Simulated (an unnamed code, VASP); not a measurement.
**HfC in VASP and in the unnamed code**

```
CELL_PARAMETERS angstrom
0.00000 2.32500 2.32500
2.32500 0.00000 2.32500
2.32500 2.32500 0.00000
ATOMIC_POSITIONS crystal
Hf 0.50000 0.50000 0.50000
C 0.00000 0.00000 0.00000
```

Alike in both runs: functional HSE06; k mesh 5 × 5 × 5; occupations fermi-dirac, width 0.05 eV; no spin polarisation.

|  | VASP | unnamed code |
| --- | --- | --- |
| version | VASP 6.6.1 | unnamed code |
| potentials or method | VASP PAW PBE potentials, release 64 (Hf_pv, C) | unnamed-code PAW |
| plane-wave cutoff (eV) | 520 | 420 |
| valence electrons in the cell | 14 | 30 |
| task | single point | band structure |

The unnamed code gave:

```
gap on the k mesh at the Fermi level (eV) : none
pressure (GPa)                            : -0.8
```

Q: Estimate VASP's values.

A: gap on the k mesh at the Fermi level (eV): none; pressure (GPa): -3.7.

A gap of «none» marks a metal or a gap that the smearing closes. VASP's potentials hold 14 valence electrons a cell and the unnamed code's 30, so a difference there can come from the potentials and not from the codes.

The k mesh is coarse, so the values compare programs but aren't converged. Neither program's run includes spin-orbit coupling.

Cost of the runs:

|  | VASP | unnamed code |
| --- | --- | --- |
| wall time | not given | 71 s |
| run on | 1 core | 2 threads |
| processor | Intel Xeon Platinum 8488C (Sapphire Rapids) | Intel Xeon Platinum 8488C (Sapphire Rapids) |
| launch command | `mpirun -np 1 vasp_std > vasp.out` | `dft run input.yaml --threads 2 --pin off --max-ram 5632MiB --backend cpu --events-out ev --progress --plain --runs-dir out` |

Each run was timed once on a shared host, so it is rough. A run may also have computed things that aren't shown. The unnamed code was a development build. These times show the scale of the cost.
